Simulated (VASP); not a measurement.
Write the native input for VASP 6.6.1 that does the following.

```yaml
Task: single point
Functional: r2SCAN
Potentials_or_basis: VASP PAW PBE potentials, release 64 (Al, Cu)
Cutoff: 520 eV
k_mesh: 12 × 12 × 16
Occupations: gaussian, width 0.15 eV
Spin: no spin polarisation
Dipole_correction: no
Further_INCAR_settings: ALGO = Normal; EDIFF = 1e-07; NBANDS = 16
```

Crystal: Al2Cu.

```
Al Cu
1.0
     3.96539    0.00000    0.00000
     0.00000    3.96539    0.00000
     0.00000    0.00000    2.93687
Al Cu
2 1
Direct
  0.50000 0.00000 0.50000
  0.00000 0.50000 0.50000
  0.00000 0.00000 0.00000
```

This cell differs from its parent crystal: strain -0.030 along x and y, +0.030 along z.

One way to write it, as run:

POSCAR

```
Al2Cu
1.0
    3.9653874331      0.0000000000      0.0000000000
    0.0000000000      3.9653874331      0.0000000000
    0.0000000000      0.0000000000      2.9368651557
Al Cu
2 1
Direct
    0.5000000000      0.0000000000      0.5000000000
    0.0000000000      0.5000000000      0.5000000000
    0.0000000000      0.0000000000      0.0000000000
```

INCAR.step1

```
SYSTEM = Al2Cu
PREC = Accurate
ENCUT = 520
ISMEAR = 0
SIGMA = 0.15
LREAL = .FALSE.
LASPH = .TRUE.
NELM = 60
NBANDS = 16
GGA = PE
ALGO = Normal
EDIFF = 1E-4
LWAVE = .TRUE.
LCHARG = .FALSE.
```

INCAR.step2

```
SYSTEM = Al2Cu
PREC = Accurate
ENCUT = 520
EDIFF = 1E-7
ISMEAR = 0
SIGMA = 0.15
LREAL = .FALSE.
LASPH = .TRUE.
NELM = 60
ALGO = Normal
ISIF = 2
LWAVE = .FALSE.
LCHARG = .FALSE.
METAGGA = R2SCAN
LMIXTAU = .TRUE.
NBANDS = 16
ISTART = 1
```

KPOINTS

```
regular mesh
0
G
  12 12 16
  0 0 0
```

Potentials or basis: VASP PAW PBE potentials, release 64 (Al, Cu).

Launch:

```sh
$ cat potpaw_PBE.64/Al/POTCAR potpaw_PBE.64/Cu/POTCAR > POTCAR
$ cp INCAR.step1 INCAR
$ mpirun -np 1 vasp_std > vasp.out
$ cp INCAR.step2 INCAR
$ mpirun -np 1 vasp_std > vasp.out
```

It gave:

- Pressure: 3.6 GPa
- Band gap on the k mesh: zero (an odd number of electrons rules out a gap without spin polarisation)

Caveat: the cell differs from its parent crystal (strain -0.030 along x and y, +0.030 along z); the stress differs along the axes, from -1 to 6 GPa; the PAW data sets were made with another functional, which shifts forces and pressure a little.

Wall time 8.6 min on 1 thread of Intel(R) Xeon(R) Platinum 8488C (Sapphire Rapids) (shared host), peak memory 0.3 GiB.
